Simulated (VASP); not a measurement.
TaSe2, 3 atoms in the cell. The cell holds a slab with vacuum, 3 atoms: a = 3.471 Å, b = 3.471 Å, c = 26.704 Å, α = 90.00°, β = 90.00°, γ = 120.00°. 

* Program: VASP 6.6.1
* Task: single point
* Functional: PBE
* Potentials or basis: VASP PAW PBE potentials, release 64 (Se, Ta_pv)
* Cutoff: 400 eV
* k mesh: 6 × 6 × 1
* Occupations: gaussian, width 0.05 eV
* Spin: no spin polarisation
* Dipole correction: yes
* Further INCAR settings: ALGO = Normal; EDIFF = 1e-06; NBANDS = 18; NELMDL = -8

Potentials or basis: VASP PAW PBE potentials, release 64 (Se, Ta_pv).

Launch:

```console
$ cat potpaw_PBE.64/Se/POTCAR potpaw_PBE.64/Ta_pv/POTCAR > POTCAR
$ mpirun -np 1 vasp_std > vasp.out
```

Hardware: 1 thread of Intel(R) Xeon(R) Platinum 8259CL CPU @ 2.50GHz (Skylake/Cascade Lake), with other jobs on the host.

Q: How long does it take, and how much memory?

A: Run time: 61 s on 1 thread of Intel(R) Xeon(R) Platinum 8259CL CPU @ 2.50GHz (Skylake/Cascade Lake) (shared host), peak memory 0.3 GiB. Counts: scf iterations 25, k points 7.
